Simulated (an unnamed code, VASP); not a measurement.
## One calculation of ZnS, two programs

```
Zn S
1.0
     3.84549    0.00000    0.00000
    -1.92275    3.33029    0.00000
     0.00000    0.00000   12.61067
Zn S
4 4
Direct
  0.34472 0.66667 0.00261
  0.32195 0.66667 0.50261
  0.66600 0.33333 0.25261
  0.66733 0.33333 0.75261
  0.33333 0.66667 0.18989
  0.33333 0.66667 0.68989
  0.69267 0.33333 0.43989
  0.64066 0.33333 0.93989
```

Change from the starting cell: mode 16 (264.4 1/cm) frozen in, largest displacement -0.100 Å.

Alike in both runs: task single point; functional PBE; k mesh 12 × 12 × 2; occupations gaussian, width 0.05 eV; no spin polarisation.

|  | VASP | unnamed code |
| --- | --- | --- |
| version | VASP 6.6.1 | unnamed code |
| potentials or method | VASP PAW PBE potentials, release 64 (Zn, S) | scalar-relativistic, plane waves, PAW |
| plane-wave cutoff (eV) | 520 | 420 |
| valence electrons in the cell | 72 | 72 |

The unnamed code gave:

```
gap on the k mesh at the Fermi level (eV)                     : 2.07
least direct gap on the mesh (eV)                             : 2.07
pressure (GPa)                                                : 0.3
traceless stress, the component that is largest in VASP (GPa) : 0.33
rms of the force components (eV/Å)                            : 0.342
```

**Question.** Which values does VASP return?

**Answer.** gap on the k mesh at the Fermi level (eV): 2.07; least direct gap on the mesh (eV): 2.07; pressure (GPa): 0.5; traceless stress, the component that is largest in VASP (GPa): 0.33; rms of the force components (eV/Å): 0.344.

Atom by atom the forces differ by 0.003 eV/Å (rms over components). With one functional, cell and mesh, what is left measures potentials, basis and numerics.

Run times:

|  | VASP | unnamed code |
| --- | --- | --- |
| wall time | not given | 54 s |
| run on | 1 core | 2 threads |
| processor | Intel Xeon 8259CL | AMD EPYC (Zen 3) |
| launch command | `mpirun -np 1 vasp_std > vasp.out` | `dft run input.yaml --threads 2 --pin off --max-ram 5120MiB --backend cpu --events-out ev --progress --plain --runs-dir out` |

Each run was timed once on a shared host, so it is rough. A time includes anything else that the run computed. The unnamed code was a development build. These times show the scale of the cost.
